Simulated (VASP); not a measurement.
Input of a VASP 6.6.1 run:

INCAR

```
SYSTEM = Cr
PREC     = Accurate       ! precision mode
ENCUT    = 520            ! plane-wave cutoff, eV
EDIFF    = 1E-6           ! SCF threshold, eV
ISMEAR   = -1             ! smearing method
SIGMA    = 0.1            ! smearing width, eV
LREAL    = .False.        ! projectors in reciprocal space
LASPH    = .True.         ! aspherical terms in the spheres
NELM     = 80             ! most SCF steps
ALGO     = Normal         ! electronic algorithm
ISIF     = 2              ! what is computed and relaxed
LWAVE    = .False.        ! write WAVECAR
LCHARG   = .False.        ! write CHGCAR
GGA      = B5             ! functional
ALDAX    = 1.0          
AGGAX    = 1.0          
AGGAC    = 1.0          
ALDAC    = 0.0          
NBANDS   = 25             ! bands
```

Contents of KPOINTS:

```
Automatic mesh
0
Gamma
  10 10 15
  0 0 0
```

POSCAR

```
Cr
1.0
    4.2904483591      0.0000000000      0.0000000000
   -2.1452241795      3.7156372726      0.0000000000
    0.0000000000      0.0000000000      2.3063993473
Cr
3
Direct
    1.0000000000      0.0000000000      0.0000000000
    0.3333333333      0.6666666667      0.5000000000
    0.6666666667      0.3333333333      0.5000000000
```

Potentials or basis: VASP PAW PBE potentials, release 64 (Cr_pv).

Command:

```sh
$ cat potpaw_PBE.64/Cr_pv/POTCAR > POTCAR
$ mpirun -np 1 vasp_std > vasp.out
```

Question: Predict the pressure.

Answer: 0.0 GPa.

Question: Predict the band gap on the k mesh.

Answer: Zero (bands 18 and 19 overlap by 0.94 eV).

Stress tensor (GPa, compression positive):
```
-0.33  0.00  0.00
 0.00 -0.33  0.00
 0.00  0.00  0.55
```

Caveat: the PAW data sets were made with another functional, which shifts forces and pressure a little; the run has no spin polarisation. Spin polarisation is off, so any magnetic state and its effect on volume and gap are missing.

Run time: the BLYP single point behind this (3 atoms in its input) took 61 s of wall time on one MPI rank of Intel Xeon 6975P-C (Granite Rapids). The host was shared, so the time is rough.
